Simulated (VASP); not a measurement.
# CuO (P-1) in VASP: settings compared, part 2 of 2

VASP 6.6.1. The steps go on from the part before.

**5. Single point, LDA (11.37 Å³/atom)**

This run uses another cell than the first one, of 11.37 Å³/atom.

The input, INCAR:

```
  ALGO = Normal
  EDIFF = 1E-6
  ENCUT = 520
  GGA = CA
  ISIF = 2
  ISMEAR = -1
  LASPH = True
  LCHARG = True
  LELF = True
  LREAL = False
  LVHAR = True
  LWAVE = False
  NBANDS = 25
  NELM = 80
  PREC = Accurate
  SIGMA = 0.05
```

The input, KPOINTS:

```
k-points
0
Gamma
  9 9 5
```

The input, POSCAR:

```
CuO
1.0
    2.9359761050      0.0000000000      0.0000000000
    0.0398390851      2.9357502767      0.0000000000
    0.0178385202      0.0175831220      5.2778618209
Cu O
2 2
Direct
    0.0000000000      0.5000000000      0.0000000000
    0.5000000000      0.0000000000      0.5000000000
    0.9984239700      0.0016717800      0.7498871000
    0.0015760300      0.9983282200      0.2501129000
```

Potentials or basis: VASP PAW LDA potentials, release 64 (Cu, O).

Command:

```console
$ cat potpaw_LDA.64/Cu/POTCAR potpaw_LDA.64/O/POTCAR > POTCAR
$ mpirun -np 1 vasp_std > vasp.out
```

OUTCAR:

```text
EDIFF = 1E-6
   ENCUT = 520
   GGA = CA
   ISIF = 2
   ISMEAR = -1
   LASPH = True
   LREAL = False
   NELM = 80
   PREC = Accurate

 ion  position               nearest neighbor table
   1  0.000  0.500  0.000-   3 1.97   4 1.97   3 1.97   4 1.97
   2  0.500  0.000  0.500-   3 1.97   4 1.97   4 1.97   3 1.97
   3  0.998  0.002  0.750-   2 1.97   2 1.97   1 1.97   1 1.97
   4  0.002  0.998  0.250-   2 1.97   2 1.97   1 1.97   1 1.97

  LATTYP: Found a base centered monoclinic cell.
 ALAT       =    11.3349504486
 B/A-ratio  =     0.3638182808
 C/A-ratio  =     0.4656324948
 COS(beta)  =    -0.9295148209

  Lattice vectors:

 A1 = (   2.9181375848,  -0.0175831220,  -5.2778618209)
 A2 = (   0.0220005649,   2.9181671547,  -5.2778618209)
 A3 = (   0.0178385202,   0.0175831220,   5.2778618209)

Analysis of symmetry for initial positions (statically):
=====================================================================
 Subroutine PRICEL returns:
 Original cell was already a primitive cell.

 Routine SETGRP: Setting up the symmetry group for a
 base centered monoclinic supercell.

 Subroutine GETGRP returns: Found  2 space group operations
 (whereof  2 operations were pure point group operations)
 out of a pool of  4 trial point group operations.

The static configuration has the point symmetry S_2 .

Analysis of symmetry for dynamics (positions and initial velocities):
=====================================================================
 Subroutine PRICEL returns:
 Original cell was already a primitive cell.

 Routine SETGRP: Setting up the symmetry group for a
 base centered monoclinic supercell.

 Subroutine GETGRP returns: Found  2 space group operations
 (whereof  2 operations were pure point group operations)
 out of a pool of  4 trial point group operations.

The dynamic configuration has the point symmetry S_2 .

 Subroutine INISYM returns: Found  2 space group operations
 (whereof  2 operations are pure point group operations),
 and found     1 'primitive' translations

----------------------------------------------------------------------------------------

                                     Primitive cell

  volume of cell :      45.4914

  direct lattice vectors                    reciprocal lattice vectors
     2.935976105  0.000000000  0.000000000     0.340602227 -0.004622083 -0.001135795
     0.039839085  2.935750277  0.000000000     0.000000000  0.340628427 -0.001134799
     0.017838520  0.017583122  5.277861821     0.000000000  0.000000000  0.189470667

  length of vectors
     2.935976105  2.936020579  5.277921256     0.340635481  0.340630318  0.189470667

  position of ions in fractional coordinates (direct lattice)
     0.000000000  0.500000000  0.000000000
     0.500000000  0.000000000  0.500000000
     0.998423970  0.001671780  0.749887100
     0.001576030  0.998328220  0.250112900

  ion indices of the primitive-cell ions
   primitive index   ion index
                 1           1
                 2           2
                 3           3
                 4           4

----------------------------------------------------------------------------------------

 KPOINTS: k-points

Automatic generation of k-mesh.
 Grid dimensions read from file:
 generate k-points for:    9    9    5

 Generating k-lattice:

  Cartesian coordinates                     Fractional coordinates (reciprocal lattice)
     0.037844692 -0.000513565 -0.000126199     0.111111111  0.000000000  0.000000000
     0.000000000  0.037847603 -0.000126089     0.000000000  0.111111111 -0.000000000
     0.000000000  0.000000000  0.037894133     0.000000000  0.000000000  0.200000000

  Length of vectors
     0.037848387  0.037847813  0.037894133

  Shift w.r.t. Gamma in fractional coordinates (k-lattice)
     0.000000000  0.000000000  0.000000000

 Subroutine IBZKPT returns following result:
 ===========================================

 Found    203 irreducible k-points:

 Following reciprocal coordinates:
            Coordinates               Weight
  0.000000  0.000000  0.000000      1.000000
  0.111111  0.000000  0.000000      2.000000
  0.000000 -0.111111 -0.000000      2.000000
  0.222222  0.000000  0.000000      2.000000
  0.000000 -0.222222 -0.000000      2.000000
  0.333333 -0.000000  0.000000      2.000000
[... 16 lines left out ...]
 -0.111111  0.111111 -0.000000      2.000000
  0.222222  0.222222  0.000000      2.000000
 [... further k-points ...]
   k-points           NKPTS =    203   k-points in BZ     NKDIM =    203   number of bands    NBANDS=     25
   number of dos      NEDOS =    301   number of ions     NIONS =      4
   total plane-waves  NPLWV =  23040
   dimension x,y,z NGX =    24 NGY =   24 NGZ =   40
   dimension x,y,z NGXF=    48 NGYF=   48 NGZF=   80
   ions per type =               2   2
   NGX,Y,Z   is equivalent  to a cutoff of  13.59, 13.59, 12.60 a.u.
   NGXF,Y,Z  is equivalent  to a cutoff of  27.18, 27.18, 25.20 a.u.
 SYSTEM =  unknown system
   PREC   = accura    normal or accurate (medium, high low for compatibility)
   ISTART =      0    job   : 0-new  1-cont  2-samecut
   ICHARG =      2    charge: 1-file 2-atom 10-const
   ISPIN  =      1    spin polarized calculation?
   LNONCOLLINEAR =      F non collinear calculations
   LSORBIT =      F    spin-orbit coupling
   LASPH  =      T    aspherical Exc in radial PAW
   ENCUT  =  520.0 eV  38.22 Ry    6.18 a.u.   5.46  5.46  9.81*2*pi/ulx,y,z
   NELM   =     80;   NELMIN=  2; NELMDL= -5     # of ELM steps
   EDIFF  = 0.1E-05   stopping-criterion for ELM
   LREAL  =      F    real-space projection
   EDIFFG = 0.1E-04   stopping-criterion for IOM
   NSW    =      0    number of steps for IOM
   IBRION =     -1    ionic relax: 0-MD 1-quasi-New 2-CG
   NFREE  =      0    steps in history (QN), initial steepest desc. (CG)
   ISIF   =      2    stress and relaxation
   ISYM   =      2    0-nonsym 1-usesym 2-fastsym
   POTIM  = 0.5000    time-step for ionic-motion
   TEBEG  =    0.0;   TEEND  =   0.0 temperature during run
   PSTRESS=    0.0 pullay stress
   NELECT =      34.0000    total number of electrons
   NUPDOWN=      -1.0000    fix difference up-down
   EMIN   =  10.00;   EMAX   =-10.00  energy-range for DOS
   EFERMI =   0.00;   METHOD = LEGACY
   ISMEAR =    -1;   SIGMA  =   0.05  broadening in eV -4-tet -1-fermi 0-gaus
   EFERMI_NEDOS =   21; number of points for ismear=-14 and -15
   IALGO  =     38    algorithm
   IMIX   =      4    mixing-type and parameters
     AMIX     =   0.40;   BMIX     =  1.00
     AMIX_MAG =   1.60;   BMIX_MAG =  1.00
  volume/ion in A,a.u.               =      11.37        76.75
  Fermi-wavevector in a.u.,A,eV,Ry     =   1.485678  2.807524 30.031297  2.207238
  Thomas-Fermi vector in A             =   2.599059
   LORBIT       =      0    0 simple, 1 ext, 2 COOP (PROOUT), +10 PAW based schemes
   GGA     = CA    functional components
   LHFCALC =     F    Hartree Fock is set to
   AEXX    =    0.0000 exact exchange contribution
   IVDW    =     0    specifies the selected vdW correction
   LEPSILON=     F    determine dielectric tensor
   LRPA    =     F    only Hartree local field effects (RPA)
 non-spin polarized calculation
  energy-cutoff  :      520.00
  volume of cell :       45.49
 maximum number of plane-waves:      1245
 NGX is ok and might be reduce to    24

 number of electron      34.0000023 magnetization

 Free energy of the ion-electron system (eV)
  ---------------------------------------------------
  ext. energy  EPLUGINS =         0.00000000
  ---------------------------------------------------
  free energy    TOTEN  =       -23.09890555 eV

  energy without entropy =      -23.07908771  energy(sigma->0) =      -23.08899663

 E-fermi :   4.1429     XC(G=0): -11.7151

 val. band max:        4.1081238175   @ k =   0.4444   0.4444   0.4000
 cond. band min:       4.1668342510   @ k =   0.0000   0.4444  -0.2000
 fundamental gap:      0.0587104335
 Fermi energy:         4.1428582096

 k-point     1 :       0.0000    0.0000    0.0000
  band No.  band energies     occupation
      1     -14.9925      2.00000
      2     -13.7766      2.00000
      3      -3.6685      2.00000
      4      -0.9938      2.00000
      5      -0.9673      2.00000
      6       0.6089      2.00000
[... 661 lines left out ...]
     24      15.8835      0.00000
     25      19.2011      0.00000

 [... further k-points ...]

------------------------ aborting loop because EDIFF is reached ----------------------------------------

  FORCE on cell =-STRESS in cart. coord.  units (eV):
  Direction    XX          YY          ZZ          XY          YZ          ZX
  --------------------------------------------------------------------------------------
  -------------------------------------------------------------------------------------
  Total       -3.6042127     -3.6078274     -6.0651401     -0.0555532     -0.0155847     -0.0174297
  in kB     -126.9379116   -127.0652198   -213.6100983     -1.9565441     -0.5488815     -0.6138620
  external PRESSURE =    -155.8710766 kB  Pullay stress =       0.0000000 kB

 VOLUME and BASIS-vectors are now :
 -----------------------------------------------------------------------------
  energy-cutoff  :      520.00
  volume of cell :       45.49
      direct lattice vectors                 reciprocal lattice vectors
     2.935976105  0.000000000  0.000000000     0.340602227 -0.004622083 -0.001135795
     0.039839085  2.935750277  0.000000000     0.000000000  0.340628427 -0.001134799
     0.017838520  0.017583122  5.277861821     0.000000000  0.000000000  0.189470667

 POSITION                                       TOTAL-FORCE (eV/Angst)
 -----------------------------------------------------------------------------------
      0.01992      1.46788      0.00000         0.000000     -0.000000      0.000000
      1.47691      0.00879      2.63893         0.000000      0.000000      0.000000
      2.94479      0.01809      3.95780         0.009843     -0.011079      0.006672
      0.04886      2.93524      1.32006        -0.009843      0.011079     -0.006672
 -----------------------------------------------------------------------------------
    total drift:                                0.000000     -0.000000     -0.000000

  FREE ENERGIE OF THE ION-ELECTRON SYSTEM (eV)
  ---------------------------------------------------
  free  energy   TOTEN  =       -23.0989055531 eV

  energy  without entropy=      -23.0790877066  energy(sigma->0) =      -23.08899663
```

stdout:

```text
POSCAR found type information on POSCAR CuO
 POSCAR found :  2 types and       4 ions
 scaLAPACK will be used
 LDA part: xc-table for (Slater(with rela. corr.)+CA(PZ))
 , standard interpolation
 POSCAR, INCAR and KPOINTS ok, starting setup
 FFT: planning ... GRIDC
 FFT: planning ... GRID_SOFT
 FFT: planning ... GRID
 WAVECAR not read
 entering main loop
```

It took 1.7 min on 1 thread of Intel Xeon Platinum 8559C (Emerald Rapids), shared host; peak memory 0.28 GiB.

What came out:

```
Free energy            : -23.0989 eV
Pressure               : -15.6 GPa
Largest force          : 0.016 eV/Å
Band gap on the k mesh : zero (bands 17 and 18 overlap by 0.90 eV)
```

Forces in eV/Å, atoms in the order of the input:
```
Cu   0.000  0.000  0.000
Cu   0.000  0.000  0.000
O    0.010 -0.011  0.007
O   -0.010  0.011 -0.007
```

Levels at points of the mesh, in eV from the Fermi level:
```csv
k point,band 14,band 15,band 16,band 17,band 18,band 19,band 20,band 21
"(0.00, 0.00, 0.00)",-2.22,-2.14,-1.87,0.66,0.69,1.38,6.12,7.03
```

Caveat: the stress differs along the axes, from -21 to -13 GPa; semilocal functionals often make such compounds metallic where correlation or magnetic order opens a gap, which also shifts bond lengths.

**6. Single point, PBE**

This run uses another cell than the first one, of 11.16 Å³/atom.

The input, INCAR:

```
SYSTEM = CuO
  PREC = Accurate
  ENCUT = 820
  EDIFF = 1E-6
  ISMEAR = -1
  SIGMA = 0.05
  LREAL = .FALSE.
  LASPH = .TRUE.
  NELM = 120
  ALGO = Normal
  ISIF = 2
  LWAVE = .FALSE.
  LCHARG = .TRUE.
  GGA = PE
  LELF = .TRUE.
  LVHAR = .TRUE.
  NBANDS = 33
  GGA_COMPAT = .FALSE.
```

The input, KPOINTS:

```
Automatic mesh
0
G
  9 9 5
  0 0 0
```

The input, POSCAR:

```
CuO
1.0
    2.9173934799      0.0000000000      0.0000000000
    0.0395869322      2.9171690810      0.0000000000
    0.0177256152      0.0174718334      5.2444567372
Cu O
2 2
Direct
    0.0000000000      0.5000000000      0.0000000000
    0.5000000000      0.0000000000      0.5000000000
    0.9984239700      0.0016717800      0.7498871000
    0.0015760300      0.9983282200      0.2501129000
```

Potentials or basis: VASP PAW PBE potentials, release 64 (Cu_sv_GW, O).

Command:

```console
$ cat potpaw_PBE.64/Cu_sv_GW/POTCAR potpaw_PBE.64/O/POTCAR > POTCAR
$ mpirun -np 1 vasp_std > vasp.out
```

Wall time 12 min (1 thread of Intel Xeon Platinum 8259CL at 2.50GHz (Skylake/Cascade Lake), shared host); peak memory 0.62 GiB.

It converged, with:

```
Free energy            : -19.9017 eV
Pressure               : -1.3 GPa
Largest force          : 0.012 eV/Å
Band gap on the k mesh : zero (bands 25 and 26 overlap by 0.90 eV)
```

Forces on the atoms (eV/Å):
```
Cu   0.000  0.000  0.000
Cu   0.000  0.000  0.000
O    0.005 -0.007  0.009
O   -0.005  0.007 -0.009
```

Stress tensor (GPa, compression positive):
```
 0.12 -0.09 -0.02
-0.09  0.09 -0.01
-0.02 -0.01 -4.12
```

Levels at points of the mesh, in eV from the Fermi level:
| k point | band 21 | band 22 | band 23 | band 24 | band 25 | band 26 | band 27 | band 28 | band 29 | band 30 |
| --- | --- | --- | --- | --- | --- | --- | --- | --- | --- | --- |
| (0.00, 0.00, 0.00) | -2.33 | -2.29 | -2.21 | -1.95 | 0.65 | 0.68 | 1.37 | 6.13 | 7.13 | 13.48 |

Caveat: semilocal functionals often make such compounds metallic where correlation or magnetic order opens a gap, which also shifts bond lengths.

**7. Summary**

| level | potentials or basis | cell | cutoff (eV) | gap on the mesh (eV) | pressure (GPa) | largest force (eV/Å) |
| --- | --- | --- | --- | --- | --- | --- |
| LDA | VASP PAW LDA potentials, release 64 (Cu, O) | a = 2.880, b = 2.880, c = 5.176 Å, angles 89.8, 89.8, 89.2°, 4 atoms | 520 | none | -7.6 | 0.02 |
| LDA | VASP PAW LDA potentials, release 64 (Cu, O) | a = 2.899, b = 2.899, c = 5.211 Å, angles 89.8, 89.8, 89.2°, 4 atoms | 520 | none | -10.6 | 0.02 |
| LDA | VASP PAW LDA potentials, release 64 (Cu, O) | a = 2.917, b = 2.917, c = 5.245 Å, angles 89.8, 89.8, 89.2°, 4 atoms | 520 | none | -13.2 | 0.02 |
| LDA | VASP PAW LDA potentials, release 64 (Cu, O) | a = 2.936, b = 2.936, c = 5.278 Å, angles 89.8, 89.8, 89.2°, 4 atoms | 520 | none | -15.6 | 0.02 |
| PBE | VASP PAW PBE potentials, release 64 (Cu_sv_GW, O) | a = 2.917, b = 2.917, c = 5.245 Å, angles 89.8, 89.8, 89.2°, 4 atoms | 820 | none | -1.3 | 0.01 |

Alike in all rows: task single point; no spin polarisation; k mesh 9 × 9 × 5; smearing fermi-dirac 0.05 eV.

Caveats: semilocal functionals often make such compounds metallic where correlation or magnetic order opens a gap, which also shifts bond lengths; the stress differs along the axes, from -11 to -6 GPa (at least some runs); the stress differs along the axes, from -15 to -8 GPa (at least some runs); the stress differs along the axes, from -18 to -11 GPa (at least some runs); the stress differs along the axes, from -21 to -13 GPa (at least some runs).

Total energies depend on the potentials used, so only differences within one code and one set of settings carry meaning.

The gap in the log of VASP goes by the Fermi energy; the results here count the filled bands.